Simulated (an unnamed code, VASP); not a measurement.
## One calculation of CoO, two programs

Contents of INCAR:

```
SYSTEM = CoO
PREC     = Accurate       ! precision mode
ENCUT    = 520            ! plane-wave cutoff, eV
EDIFF    = 1E-7           ! SCF threshold, eV
ISMEAR   = 0              ! smearing method
SIGMA    = 0.1            ! smearing width, eV
LREAL    = .False.        ! projectors in reciprocal space
LASPH    = .True.         ! aspherical terms in the spheres
NELM     = 150            ! most SCF steps
ALGO     = Normal         ! electronic algorithm
ISIF     = 2              ! what is computed and relaxed
LWAVE    = .False.        ! write WAVECAR
LCHARG   = .False.        ! write CHGCAR
ISPIN    = 2              ! spin polarisation
MAGMOM   = 2.57 0.38      ! initial moments
LORBIT   = 11             ! projections on sites
LMAXMIX  = 4              ! l up to which the mixer works
GGA      = PS             ! functional
NBANDS   = 18             ! bands
```

File KPOINTS:

```
regular mesh
0
Gamma
  8 8 8
  0 0 0
```

Contents of POSCAR:

```
CoO
1.0
    1.5210358742      0.8906656969      2.4636617863
   -1.4957237136      0.8860187619      2.4496992169
    0.0086317166     -1.7406833793      2.4438557178
Co O
1 1
Direct
    0.0142096477      0.0226664402     -0.0784363012
    0.5362004835      0.4572190186      0.5337932506
```

Input for the unnamed code:

```yaml
crystal:
  lattice:
    - [1.5210358742, 0.8906656969, 2.4636617863]
    - [-1.4957237136, 0.8860187619, 2.4496992169]
    - [0.0086317166, -1.7406833793, 2.4438557178]
  atoms:
    - { symbol: Co, position: [0.0142096477, 0.0226664402, -0.0784363012], spin: 2.57 }
    - { symbol: O, position: [0.5362004835, 0.4572190186, 0.5337932506], spin: 0.38 }
basis:
  ecutwfc: 420
kpoints:
  mp_grid: { grid: [8, 8, 8] }
hamiltonian:
  xc: pbesol
scf:
  occupations: { method: gaussian, width: 0.1 }
output:
  forces: true
  stress: true
  eigenvalues: true
  populations: true
magnetization:
  spin_polarized: true
```

Change from the starting cell: kmesh displaced: [8, 8, 8] Gamma-centred.

Alike in both runs: task single point; functional PBEsol; k mesh 8 × 8 × 8; occupations gaussian, width 0.1 eV; collinear spin.

|  | VASP | unnamed code |
| --- | --- | --- |
| version | VASP 6.6.1 | unnamed code |
| potentials or method | VASP PAW PBE potentials, release 64 (Co, O) | scalar-relativistic, plane waves, PAW |
| plane-wave cutoff (eV) | 520 | 420 |
| valence electrons in the cell | 15 | 23 |

VASP gave:

```
gap on the k mesh at the Fermi level (eV)                     : none
pressure (GPa)                                                : -4.1
traceless stress, the component that is largest in VASP (GPa) : 9.30
rms of the force components (eV/Å)                            : 0.661
net moment per atom (μB)                                      : 1.46
size of the moment on the site where the two differ most (μB) : 2.52
```

Problem. Which values does the unnamed code return?

Solution. gap on the k mesh at the Fermi level (eV): none; pressure (GPa): -3.7; traceless stress, the component that is largest in VASP (GPa): 9.39; rms of the force components (eV/Å): 0.658; net moment per atom (μB): 1.47; size of the moment on the site where the two differ most (μB): 2.33.

VASP's potentials were made for PBE, not for PBEsol. Site moments also hang on the region over which each program counts them. Atom by atom the forces differ by 0.003 eV/Å (rms over components). A gap of «none» marks a metal or a gap that the smearing closes. VASP's potentials hold 15 valence electrons a cell and the unnamed code's 23, so a difference there can come from the potentials and not from the codes.

Run times:

|  | unnamed code | VASP |
| --- | --- | --- |
| wall time | 19 s | not given |
| run on | 1 thread | 1 core |
| processor | Intel Xeon 6975P-C (Granite Rapids) | Intel Xeon Platinum 8488C (Sapphire Rapids) |
| launch command | `dft run input.yaml --threads 1 --pin off --max-ram 2560MiB --backend cpu --events-out ev --progress --plain --runs-dir out` | `mpirun -np 1 vasp_std > vasp.out` |

Each time is that of a single run on a host shared with other jobs, which can slow it. A time includes anything else that the run computed. The unnamed code was a development build. These times show the scale of the cost.
